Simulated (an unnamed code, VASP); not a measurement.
**WSe2: VASP beside the unnamed code**

```xyz
3
Lattice="3.2702 0.0000 0.0000 -1.6351 2.8321 0.0000 0.0000 0.0000 30.5200" Properties=species:S:1:pos:R:3 pbc="T T T"
Se    1.6351    0.9440    7.0074
Se    1.6351    0.9440   10.3526
W     0.0000    1.8881    8.6800
```

Alike in both runs: functional PBEsol; k mesh 12 × 12 × 1; occupations gaussian, width 0.03 eV; no spin polarisation.

The unnamed code relaxed the structure, and its values are those at the end. VASP's run is a single point on that final structure, the one shown.

```csv
,VASP,unnamed code
version,VASP 6.6.1,unnamed code
potentials or method,"VASP PAW PBE potentials, release 64 (Se, W_sv)","scalar-relativistic, plane waves, PAW"
plane-wave cutoff (eV),400,420
valence electrons in the cell,26,46
```

VASP gave:

```
gap on the k mesh at the Fermi level (eV) : 1.69
least direct gap on the mesh (eV)         : 1.69
rms of the force components (eV/Å)        : 0.030
```

Q: Estimate the unnamed code's values.

A: gap on the k mesh at the Fermi level (eV): 1.69; least direct gap on the mesh (eV): 1.69; rms of the force components (eV/Å): 0.001.

VASP's potentials were made for PBE, not for PBEsol, and the unnamed code warns of the same on its side. With one functional, cell and mesh, what is left measures potentials, basis and numerics. VASP's potentials hold 26 valence electrons a cell and the unnamed code's 46, so a difference there can come from the potentials and not from the codes. The unnamed code's warnings: slab cell height set, structure snapped to symmetry.

Neither program's run includes spin-orbit coupling.

Time and hardware:

- unnamed code: 18 s of wall time on 4 threads of an Intel Xeon Platinum 8581C (Emerald Rapids), started by `dft run input.yaml --threads 4 --pin off --max-ram 11264MiB --backend cpu --events-out ev --progress --plain --runs-dir out`.

Each time is that of a single run on a shared host, so it is rough. The unnamed code's time covers its whole relaxation, of 6 steps. The unnamed code was a development build.
